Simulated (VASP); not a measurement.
Wanted: the native input for a VASP 6.6.1 run.

- Task: single point
- Functional: LDA
- Potentials or basis: VASP PAW LDA potentials, release 64 (Ca_sv, Al, Si, H)
- Cutoff: 500 eV
- k mesh: 9 × 9 × 8
- Occupations: gaussian, width 0.03 eV
- Spin: no spin polarisation
- Dipole correction: no
- Further INCAR settings: ALGO = Normal; EDIFF = 1e-06; NBANDS = 17

The structure of CaAlSiH lies in POSCAR:

```
CaAlSiH
1.0
    4.0556106146      0.0000000000      0.0000000000
   -2.0278053073      3.5122618201      0.0000000000
    0.0000000000      0.0000000000      4.4205799667
Ca Al Si H
1 1 1 1
Direct
    1.0000000000      0.0000000000      0.0217892259
    0.6666666667      0.3333333333      0.4700814163
    0.3333333333      0.6666666667      0.5392904377
    0.6666666667      0.3333333333      0.0675581731
```

This cell differs from its parent crystal: atoms displaced along a vibrational mode, the cell strained.

These files were run (other wordings do the same):

INCAR

```
SYSTEM = CaAlSiH
PREC     = Accurate       ! precision mode
ENCUT    = 500            ! plane-wave cutoff, eV
EDIFF    = 1E-6           ! SCF threshold, eV
ISMEAR   = 0              ! smearing method
SIGMA    = 0.03           ! smearing width, eV
LREAL    = .False.        ! projectors in reciprocal space
LASPH    = .True.         ! aspherical terms in the spheres
NELM     = 120            ! most SCF steps
ALGO     = Normal         ! electronic algorithm
ISIF     = 2              ! what is computed and relaxed
LWAVE    = .False.        ! write WAVECAR
LCHARG   = .False.        ! write CHGCAR
GGA      = CA             ! functional
NBANDS   = 17             ! bands
GGA_COMPAT= .False.
```

KPOINTS

```
Automatic mesh
0
Gamma
  9 9 8
  0 0 0
```

Potentials or basis: VASP PAW LDA potentials, release 64 (Ca_sv, Al, Si, H).

Command:

```bash
$ cat potpaw_LDA.64/Ca_sv/POTCAR potpaw_LDA.64/Al/POTCAR potpaw_LDA.64/Si/POTCAR potpaw_LDA.64/H/POTCAR > POTCAR
$ mpirun -np 1 vasp_std > vasp.out
```

Results of the run:

```json
{
 "Pressure": "2.3 GPa",
 "Largest force": "0.426 eV/Å",
 "Band gap on the k mesh": "0.13 eV (least direct gap 0.93 eV)"
}
```

Caveat: the cell differs from its parent crystal (atoms displaced along a vibrational mode, the cell strained).

It took 46 s on 1 thread of Intel Xeon 8481C (shared host), peak memory 0.23 GiB.
